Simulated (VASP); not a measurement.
# CuI in VASP: single point with LDA

Aim: the single point of CuI with LDA.

All numbers are computed with VASP 6.6.1; they aren't measurements. Logs are shortened: lines on timing, memory, paths and dates and some standing lists are left out, and cuts for length are marked.

### Step 1. The cell of the first run

The cell holds a repeated cell, 18 atoms: a = 4.145 Å, b = 4.145 Å, c = 30.458 Å, α = 90.00°, β = 90.00°, γ = 120.00°.

### Step 2. Single point, LDA

INCAR

```
SYSTEM = CuI
  PREC = Accurate
  ENCUT = 520
  EDIFF = 1E-6
  ISMEAR = 0
  SIGMA = 0.03
  LREAL = .FALSE.
  LASPH = .TRUE.
  NELM = 120
  ALGO = Normal
  ISIF = 2
  LWAVE = .FALSE.
  LCHARG = .TRUE.
  LELF = .TRUE.
  LVHAR = .TRUE.
  NBANDS = 96
  GGA_COMPAT = .FALSE.
```

KPOINTS

```
regular mesh
0
G
  9 9 1
  0 0 0
```

POSCAR

```
CuI
1.0
    4.1447801218     -0.0000000282      0.0000000000
   -2.0723900365      3.5894848927      0.0000000000
    0.0000000000      0.0000000000     30.4577935569
Cu I
9 9
Direct
    0.0000000000      0.0000000000     -0.0000000642
    0.3333333333      0.6666666667      0.1111110470
    0.6666666667      0.3333333333      0.2222221581
    0.0000000000      0.0000000000      0.3333332692
    0.3333333333      0.6666666667      0.4444443803
    0.6666666667      0.3333333333      0.5555554914
    0.0000000000      0.0000000000      0.6666666025
    0.3333333333      0.6666666667      0.7777777136
    0.6666666667      0.3333333333      0.8888888247
    0.0000000000      0.0000000000      0.0833332576
    0.3333333333      0.6666666667      0.1944443687
    0.6666666667      0.3333333333      0.3055554798
    0.0000000000      0.0000000000      0.4166665909
    0.3333333333      0.6666666667      0.5277777020
    0.6666666667      0.3333333333      0.6388888132
    0.0000000000      0.0000000000      0.7499999243
    0.3333333333      0.6666666667      0.8611110354
    0.6666666667      0.3333333333      0.9722221465
```

Potentials or basis: VASP PAW LDA potentials, release 64 (Cu, I).

Run with:

```sh
> cat potpaw_LDA.64/Cu/POTCAR potpaw_LDA.64/I/POTCAR > POTCAR
> mpirun -np 1 vasp_std > vasp.out
```

OUTCAR:

```text
SYSTEM = CuI
   PREC = Accurate
   ENCUT = 520
   EDIFF = 1E-6
   ISMEAR = 0
   LREAL = .FALSE.
   LASPH = .TRUE.
   NELM = 120
   ISIF = 2

 ion  position               nearest neighbor table
   1  0.000  0.000  1.000-  10 2.54  18 2.54  18 2.54  18 2.54
   2  0.333  0.667  0.111-  11 2.54  10 2.54  10 2.54  10 2.54
   3  0.667  0.333  0.222-  12 2.54  11 2.54  11 2.54  11 2.54
   4  0.000  0.000  0.333-  13 2.54  12 2.54  12 2.54  12 2.54
   5  0.333  0.667  0.444-  14 2.54  13 2.54  13 2.54  13 2.54
   6  0.667  0.333  0.556-  15 2.54  14 2.54  14 2.54  14 2.54
[... 10 lines left out ...]
  17  0.333  0.667  0.861-   8 2.54   9 2.54   9 2.54   9 2.54
  18  0.667  0.333  0.972-   9 2.54   1 2.54   1 2.54   1 2.54

  LATTYP: Found a hexagonal cell.
 ALAT       =     4.1447801218
 C/A-ratio  =     7.3484702836

  Lattice vectors:

 A1 = (   4.1447801218,  -0.0000000282,   0.0000000000)
 A2 = (  -2.0723900365,   3.5894848927,   0.0000000000)
 A3 = (   0.0000000000,   0.0000000000,  30.4577935569)

Analysis of symmetry for initial positions (statically):
=====================================================================
 Subroutine PRICEL returns following result:

  LATTYP: Found a face centered cubic cell.
 ALAT       =     5.8616048254

  Lattice vectors:

 A1 = (   2.0723900526,  -1.1964949735,   3.3841992868)
 A2 = (   0.0000000161,   2.3929899192,   3.3841992868)
 A3 = (  -2.0723900686,  -1.1964949457,   3.3841992807)

   9 primitive cells build up your supercell.

 Routine SETGRP: Setting up the symmetry group for a
 hexagonal supercell.

 Subroutine GETGRP returns: Found  6 space group operations
 (whereof  6 operations were pure point group operations)
 out of a pool of 24 trial point group operations.

The static configuration has the point symmetry C_3v.

Analysis of symmetry for dynamics (positions and initial velocities):
=====================================================================
 Subroutine PRICEL returns following result:

  LATTYP: Found a face centered cubic cell.
 ALAT       =     5.8616048254

  Lattice vectors:

 A1 = (   2.0723900526,  -1.1964949735,   3.3841992868)
 A2 = (   0.0000000161,   2.3929899192,   3.3841992868)
 A3 = (  -2.0723900686,  -1.1964949457,   3.3841992807)

   9 primitive cells build up your supercell.

 Routine SETGRP: Setting up the symmetry group for a
 hexagonal supercell.

 Subroutine GETGRP returns: Found  6 space group operations
 (whereof  6 operations were pure point group operations)
 out of a pool of 24 trial point group operations.

The dynamic configuration has the point symmetry C_3v.

 Subroutine INISYM returns: Found  6 space group operations
 (whereof  6 operations are pure point group operations),
 and found     9 'primitive' translations

----------------------------------------------------------------------------------------

                                     Primitive cell

  volume of cell :      50.3488

  direct lattice vectors                    reciprocal lattice vectors
     2.072390053 -1.196494974  3.384199287     0.241267321 -0.139295755  0.098496958
     0.000000016  2.392989919  3.384199287     0.000000002  0.278591506  0.098496958
    -2.072390069 -1.196494946  3.384199281    -0.241267323 -0.139295752  0.098496958

  length of vectors
     4.144780521  4.144780521  4.144780516     0.295490910  0.295490910  0.295490911

  position of ions in fractional coordinates (direct lattice)
     0.999999807  0.999999807  0.999999807
     0.249999773  0.249999773  0.249999773

  ion indices of the primitive-cell ions
   primitive index   ion index
                 1           1
                 2          10

----------------------------------------------------------------------------------------

 KPOINTS: regular mesh

Automatic generation of k-mesh.
 Grid dimensions read from file:
 generate k-points for:    9    9    1

 Generating k-lattice:

  Cartesian coordinates                     Fractional coordinates (reciprocal lattice)
     0.026807480  0.015477306  0.000000000     0.111111111  0.000000000  0.000000000
     0.000000000  0.030954612  0.000000000    -0.000000000  0.111111111  0.000000000
     0.000000000  0.000000000  0.032832319     0.000000000  0.000000000  1.000000000

  Length of vectors
     0.030954612  0.030954612  0.032832319

  Shift w.r.t. Gamma in fractional coordinates (k-lattice)
     0.000000000  0.000000000  0.000000000

 Subroutine IBZKPT returns following result:
 ===========================================

 Found     12 irreducible k-points:

 Following reciprocal coordinates:
            Coordinates               Weight
  0.000000  0.000000  0.000000      1.000000
  0.111111  0.000000  0.000000      6.000000
  0.222222  0.000000  0.000000      6.000000
  0.333333  0.000000  0.000000      6.000000
  0.444444  0.000000  0.000000      6.000000
  0.111111  0.111111  0.000000      6.000000
  0.222222  0.111111  0.000000     12.000000
  0.333333  0.111111  0.000000     12.000000
  0.444444  0.111111  0.000000      6.000000
  0.222222  0.222222  0.000000      6.000000
  0.333333  0.222222  0.000000     12.000000
  0.333333  0.333333  0.000000      2.000000
   k-points           NKPTS =     12   k-points in BZ     NKDIM =     12   number of bands    NBANDS=     96
   number of dos      NEDOS =    301   number of ions     NIONS =     18
   total plane-waves  NPLWV = 245760
   dimension x,y,z NGX =    32 NGY =   32 NGZ =  240
   dimension x,y,z NGXF=    64 NGYF=   64 NGZF=  480
   ions per type =               9   9
   NGX,Y,Z   is equivalent  to a cutoff of  12.84, 12.84, 13.10 a.u.
   NGXF,Y,Z  is equivalent  to a cutoff of  25.67, 25.67, 26.20 a.u.
 SYSTEM =  CuI
   PREC   = accura    normal or accurate (medium, high low for compatibility)
   ISTART =      0    job   : 0-new  1-cont  2-samecut
   ICHARG =      2    charge: 1-file 2-atom 10-const
   ISPIN  =      1    spin polarized calculation?
   LNONCOLLINEAR =      F non collinear calculations
   LSORBIT =      F    spin-orbit coupling
   LASPH  =      T    aspherical Exc in radial PAW
   ENCUT  =  520.0 eV  38.22 Ry    6.18 a.u.   7.71  7.71 56.63*2*pi/ulx,y,z
   NELM   =    120;   NELMIN=  2; NELMDL= -5     # of ELM steps
   EDIFF  = 0.1E-05   stopping-criterion for ELM
   LREAL  =      F    real-space projection
   EDIFFG = 0.1E-04   stopping-criterion for IOM
   NSW    =      0    number of steps for IOM
   IBRION =     -1    ionic relax: 0-MD 1-quasi-New 2-CG
   NFREE  =      0    steps in history (QN), initial steepest desc. (CG)
   ISIF   =      2    stress and relaxation
   ISYM   =      2    0-nonsym 1-usesym 2-fastsym
   POTIM  = 0.5000    time-step for ionic-motion
   TEBEG  =    0.0;   TEEND  =   0.0 temperature during run
   PSTRESS=    0.0 pullay stress
   NELECT =     162.0000    total number of electrons
   NUPDOWN=      -1.0000    fix difference up-down
   EMIN   =  10.00;   EMAX   =-10.00  energy-range for DOS
   EFERMI =   0.00;   METHOD = LEGACY
   ISMEAR =     0;   SIGMA  =   0.03  broadening in eV -4-tet -1-fermi 0-gaus
   EFERMI_NEDOS =   21; number of points for ismear=-14 and -15
   IALGO  =     38    algorithm
   IMIX   =      4    mixing-type and parameters
     AMIX     =   0.40;   BMIX     =  1.00
     AMIX_MAG =   1.60;   BMIX_MAG =  1.00
  volume/ion in A,a.u.               =      25.17       169.89
  Fermi-wavevector in a.u.,A,eV,Ry     =   1.161901  2.195675 18.368057  1.350014
  Thomas-Fermi vector in A             =   2.298468
   LORBIT       =      0    0 simple, 1 ext, 2 COOP (PROOUT), +10 PAW based schemes
   GGA     = CA    functional components
   LHFCALC =     F    Hartree Fock is set to
   AEXX    =    0.0000 exact exchange contribution
   IVDW    =     0    specifies the selected vdW correction
   LEPSILON=     F    determine dielectric tensor
   LRPA    =     F    only Hartree local field effects (RPA)
 non-spin polarized calculation
 Gauss-broadening in eV      SIGMA  =   0.03
  energy-cutoff  :      520.00
  volume of cell :      453.14
 maximum number of plane-waves:     12251
 NGX is ok and might be reduce to    32
   NGX = 15   NGY = 15   NGZ =113

 number of electron     162.0000016 magnetization

 Free energy of the ion-electron system (eV)
  ---------------------------------------------------
  ext. energy  EPLUGINS =         0.00000000
  ---------------------------------------------------
  free energy    TOTEN  =       -62.97057339 eV

  energy without entropy =      -62.97057339  energy(sigma->0) =      -62.97057339

 E-fermi :   5.5222     XC(G=0):  -9.7661

 val. band max:        5.3437425021   @ k =   0.0000   0.0000   0.0000
 cond. band min:       6.6302963317   @ k =   0.0000   0.0000   0.0000
 fundamental gap:      1.2865538296
 Fermi energy:         5.5221521536

 k-point     1 :       0.0000    0.0000    0.0000
  band No.  band energies     occupation
      1      -9.2189      2.00000
      2      -9.1461      2.00000
      3      -9.1461      2.00000
      4      -8.9505      2.00000
      5      -8.9505      2.00000
      6      -8.7049      2.00000
[... 85 lines left out ...]
     92      10.0334      0.00000
     93      10.0944      0.00000

 k-point     2 :       0.1111    0.0000    0.0000
  band No.  band energies     occupation
      1      -9.1539      2.00000
      2      -9.0840      2.00000
      3      -9.0829      2.00000
      4      -8.8959      2.00000
      5      -8.8939      2.00000
      6      -8.6602      2.00000
[... 949 lines left out ...]
     92       9.8335      0.00000
     93       9.8519      0.00000

 k-point    12 :       0.3333    0.3333    0.0000
  band No.  band energies     occupation
      1      -8.3172      2.00000
      2      -8.3171      2.00000
      3      -8.3171      2.00000
      4      -8.3171      2.00000
      5      -8.3171      2.00000
      6      -8.3171      2.00000
[... 85 lines left out ...]
     92      10.3409      0.00000
     93      10.3409      0.00000
 [bands above 93 left out]

------------------------ aborting loop because EDIFF is reached ----------------------------------------

  FORCE on cell =-STRESS in cart. coord.  units (eV):
  Direction    XX          YY          ZZ          XY          YZ          ZX
  --------------------------------------------------------------------------------------
  -------------------------------------------------------------------------------------
  Total        0.6914531      0.6914531      0.6848288     -0.0000000     -0.0000000      0.0000000
  in kB        2.4447881      2.4447881      2.4213666     -0.0000000     -0.0000000      0.0000000
  external PRESSURE =       2.4369809 kB  Pullay stress =       0.0000000 kB

 VOLUME and BASIS-vectors are now :
 -----------------------------------------------------------------------------
  energy-cutoff  :      520.00
  volume of cell :      453.14
      direct lattice vectors                 reciprocal lattice vectors
     4.144780122 -0.000000028  0.000000000     0.241267323  0.139295752  0.000000000
    -2.072390036  3.589484893  0.000000000     0.000000002  0.278591507  0.000000000
     0.000000000  0.000000000 30.457793557     0.000000000  0.000000000  0.032832319

 POSITION                                       TOTAL-FORCE (eV/Angst)
 -----------------------------------------------------------------------------------
      0.00000      0.00000     30.45779        -0.000000      0.000000      0.000037
      0.00000      2.39299      3.38420        -0.000000      0.000000      0.000037
      2.07239      1.19649      6.76840        -0.000000      0.000000      0.000037
      0.00000      0.00000     10.15260        -0.000000     -0.000000      0.000037
      0.00000      2.39299     13.53680        -0.000000      0.000000      0.000037
      2.07239      1.19649     16.92099        -0.000000      0.000000      0.000037
[... 10 lines left out ...]
      0.00000      2.39299     26.22754         0.000000      0.000000     -0.000037
      2.07239      1.19649     29.61174         0.000000      0.000000     -0.000037
 -----------------------------------------------------------------------------------
    total drift:                                0.000002     -0.000002      0.000129

  FREE ENERGIE OF THE ION-ELECTRON SYSTEM (eV)
  ---------------------------------------------------
  free  energy   TOTEN  =       -62.9705733886 eV

  energy  without entropy=      -62.9705733886  energy(sigma->0) =      -62.97057339
```

It took 28 min on 1 thread of Intel Xeon 8259CL, shared host; peak memory 0.64 GiB.

What came out:

```yaml
Free_energy: -62.9706 eV
Pressure: 0.2 GPa
Band_gap_on_the_k_mesh: 1.29 eV
```

Levels at points of the mesh, in eV from the valence-band top:
| k point | band 78 | band 79 | band 80 | band 81 | band 82 | band 83 | band 84 | band 85 |
| --- | --- | --- | --- | --- | --- | --- | --- | --- |
| (0.00, 0.00, 0.00) | -0.12 | 0.00 | 0.00 | 0.00 | 1.29 | 1.93 | 1.93 | 2.17 |

Caveat: spin-orbit coupling is left out, which moves the levels of the heavy elements.
